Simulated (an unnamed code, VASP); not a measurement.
**Fe: VASP beside the unnamed code**

File INCAR:

```
SYSTEM = Fe
PREC = Accurate ; ENCUT = 600
EDIFF = 1E-6 ; ISMEAR = -1
SIGMA = 0.05 ; LREAL = .FALSE.
LASPH = .TRUE. ; NELM = 200
ALGO = Normal ; ISIF = 2
LWAVE = .FALSE. ; LCHARG = .FALSE.
MAGMOM = 0 0 -2.213 0 0 -2.213 ; LORBIT = 11
LSORBIT = .TRUE. ; GGA_COMPAT = .FALSE.
LORBMOM = .TRUE. ; LMAXMIX = 4
GGA = RE ; NBANDS = 28
```

File KPOINTS:

```
Automatic mesh
0
G
  11 11 11
  0 0 0
```

Contents of POSCAR:

```
Fe
1.0
    2.8199927237      0.0000000000      0.0000000000
    0.0000000000      2.8199927237      0.0000000000
    0.0000000000      0.0000000000      2.8199927237
Fe
2
Direct
    0.0000000000      0.0000000000      0.0000000000
    0.5000000000      0.5000000000      0.5000000000
```

Input for the unnamed code:

```yaml
crystal:
  lattice:
    - [2.8199927237, 0.0, 0.0]
    - [0.0, 2.8199927237, 0.0]
    - [0.0, 0.0, 2.8199927237]
  atoms:
    - { symbol: Fe, position: [0.0, 0.0, 0.0], spin: -2.213, spin_axis: [0, 0, 1] }
    - { symbol: Fe, position: [0.5, 0.5, 0.5], spin: -2.213, spin_axis: [0, 0, 1] }
hamiltonian:
  xc: revpbe
  pseudopotentials:
    kind: paw_fr
    paw:
      Fe: "pseudopotentials/Fe.paw"
basis:
  ecutwfc: 420
  fft_grid_basis: typed
kpoints:
  mp_grid: { grid: [11, 11, 11], shift: [0, 0, 0] }
magnetization:
  noncollinear: true
  spin_orbit: true
scf:
  occupations: { method: fermi_dirac, width: 0.05 }
```

Alike in both runs: task single point; functional revPBE; k mesh 11 × 11 × 11; occupations fermi-dirac, width 0.05 eV; non-collinear spin, spin-orbit coupling.

```csv
,VASP,unnamed code
version,VASP 6.6.1,unnamed code
potentials or method,"VASP PAW PBE potentials, release 64 (Fe)","plane waves (420 eV) with PAW, fully relativistic with spin-orbit coupling"
plane-wave cutoff (eV),600,420
valence electrons in the cell,16,32
```

VASP gave:

* net moment per atom (μB): 2.19

What did the unnamed code give for the same quantities?

net moment per atom (μB): 2.17.

VASP's potentials were made for PBE, not for revPBE. VASP's potentials hold 16 valence electrons a cell and the unnamed code's 32, so a difference there can come from the potentials and not from the codes.
